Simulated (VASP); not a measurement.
Set up this calculation in VASP 6.6.1, as the native input.

```
Task                               : single point
Functional                         : PBE0
Potentials or basis                : VASP PAW PBE potentials, release 64 (Al, N, Ni)
Cutoff                             : 520 eV
k mesh                             : 1 × 1 × 1
Occupations                        : fermi-dirac, width 0.01 eV
Spin                               : no spin polarisation
Dipole correction                  : no
Grid for exact exchange (PRECFOCK) : Fast
Further INCAR settings             : LREAL = Auto; ALGO = Normal; EDIFF = 1e-06; NBANDS = 91
Share of exact exchange            : 0.25
```

The system is Al16NiN16 (a cell with a defect).

```
CELL_PARAMETERS angstrom
6.25951 0.00000 0.00000
-3.12976 5.42090 0.00000
0.00000 0.00000 10.03481
ATOMIC_POSITIONS crystal
Al 0.35045 0.17616 0.25794
Al 0.16619 0.33508 0.49943
Al 0.33194 0.16691 0.74683
Al 0.16665 0.33600 0.99387
Al 0.33213 0.66701 0.25092
Al 0.16619 0.83299 0.49943
Al 0.33217 0.66702 0.74592
Al 0.16666 0.83253 0.99387
Al 0.82300 0.17616 0.25796
Al 0.66549 0.33368 0.50571
Al 0.83228 0.16690 0.74682
Al 0.66550 0.33369 0.99435
Al 0.82300 0.64872 0.25795
Al 0.66410 0.83299 0.49942
Al 0.83228 0.66725 0.74683
Al 0.66318 0.83253 0.99387
N 0.33549 0.16868 0.44747
N 0.17262 0.34795 0.19640
N 0.33499 0.16843 0.93693
N 0.16545 0.33358 0.69122
N 0.33216 0.66702 0.44453
N 0.17262 0.82655 0.19639
N 0.33217 0.66702 0.93796
N 0.16545 0.83374 0.69122
N 0.83049 0.16870 0.44748
N 0.66549 0.33368 0.18891
N 0.83076 0.16843 0.93692
N 0.66550 0.33369 0.69397
N 0.83050 0.66368 0.44748
N 0.65121 0.82654 0.19644
N 0.83076 0.66421 0.93693
N 0.66560 0.83373 0.69121
Ni 0.99879 0.00034 0.15268
```

One way to write it, as run:

POSCAR

```
Al16NiN16
1.0
    6.2595139100      0.0000000600      0.0000000000
   -3.1297570100      5.4208980300      0.0000000000
    0.0000000000      0.0000000000     10.0348065900
Al N Ni
16 16 1
Direct
    0.3504467300      0.1761625000      0.2579425100
    0.1661936600      0.3350788700      0.4994303300
    0.3319404600      0.1669076700      0.7468336500
    0.1666522900      0.3359954700      0.9938746500
    0.3321348500      0.6670082100      0.2509153900
    0.1661940100      0.8329898000      0.4994327700
    0.3321664500      0.6670194000      0.7459181900
    0.1666565100      0.8325338700      0.9938738000
    0.8230007600      0.1761641800      0.2579595800
    0.6654915700      0.3336838200      0.5057119600
    0.8322786000      0.1669013700      0.7468229900
    0.6655040600      0.3336898100      0.9943515600
    0.8230026500      0.6487158400      0.2579543300
    0.6641011000      0.8329871200      0.4994195800
    0.8322809100      0.6672546600      0.7468266200
    0.6631781400      0.8325287700      0.9938713700
    0.3354947000      0.1686845600      0.4474714600
    0.1726214400      0.3479455200      0.1964043300
    0.3349911700      0.1684348800      0.9369300700
    0.1654511500      0.3335819600      0.6912170200
    0.3321559700      0.6670193300      0.4445264700
    0.1726203200      0.8265527300      0.1963868100
    0.3321651500      0.6670190800      0.9379632800
    0.1654514000      0.8337427200      0.6912194700
    0.8304945300      0.1686954100      0.4474826500
    0.6654891900      0.3336808200      0.1889101900
    0.8307556700      0.1684259200      0.9369206800
    0.6654993400      0.3336896200      0.6939672500
    0.8304988100      0.6636789500      0.4474799000
    0.6512131000      0.8265426600      0.1964382400
    0.8307579500      0.6642100600      0.9369252000
    0.6655969600      0.8337343100      0.6912084900
   -0.0012121900      0.0003409200      0.1526776900
```

INCAR.step1

```
SYSTEM = Al16NiN16
PREC     = Accurate       ! precision mode
ENCUT    = 520            ! plane-wave cutoff, eV
EDIFF    = 1E-5           ! SCF threshold, eV
ISMEAR   = -1             ! smearing method
SIGMA    = 0.01           ! smearing width, eV
LREAL    = Auto         
LASPH    = .True.         ! aspherical terms in the spheres
NELM     = 120            ! most SCF steps
ALGO     = Normal         ! electronic algorithm
ISIF     = 2              ! what is computed and relaxed
LWAVE    = .True.         ! write WAVECAR
LCHARG   = .False.        ! write CHGCAR
GGA      = PE             ! functional
NBANDS   = 91             ! bands
GGA_COMPAT= .False.
```

INCAR.step2

```
SYSTEM = Al16NiN16
PREC     = Accurate       ! precision mode
ENCUT    = 520            ! plane-wave cutoff, eV
EDIFF    = 1E-6           ! SCF threshold, eV
ISMEAR   = -1             ! smearing method
SIGMA    = 0.01           ! smearing width, eV
LREAL    = Auto         
LASPH    = .True.         ! aspherical terms in the spheres
NELM     = 120            ! most SCF steps
ALGO     = Normal         ! electronic algorithm
ISIF     = 2              ! what is computed and relaxed
LWAVE    = .False.        ! write WAVECAR
LCHARG   = .False.        ! write CHGCAR
GGA      = PE             ! functional
LHFCALC  = .True.         ! exact exchange
AEXX     = 0.25           ! exact-exchange fraction
PRECFOCK = Fast         
ISTART   = 1            
NBANDS   = 91             ! bands
GGA_COMPAT= .False.
```

KPOINTS

```
regular mesh
0
Gamma
  1 1 1
  0 0 0
```

Potentials or basis: VASP PAW PBE potentials, release 64 (Al, N, Ni).

Run with:

```console
$ cat potpaw_PBE.64/Al/POTCAR potpaw_PBE.64/N/POTCAR potpaw_PBE.64/Ni/POTCAR > POTCAR
$ cp INCAR.step1 INCAR
$ mpirun -np 1 vasp_gam > vasp.out
$ cp INCAR.step2 INCAR
$ mpirun -np 1 vasp_gam > vasp.out
```

It gave:

- Pressure: 1.3 GPa
- Largest force: 0.267 eV/Å
- Band gap on the k mesh: 4.36 eV

Caveat: the k points lie up to 1.16 Å⁻¹ apart; the PAW data sets were made with another functional, which shifts forces and pressure a little.

Wall time 6.9 min on 1 thread of Intel Xeon 8259CL, on a shared host, peak memory 0.49 GiB.
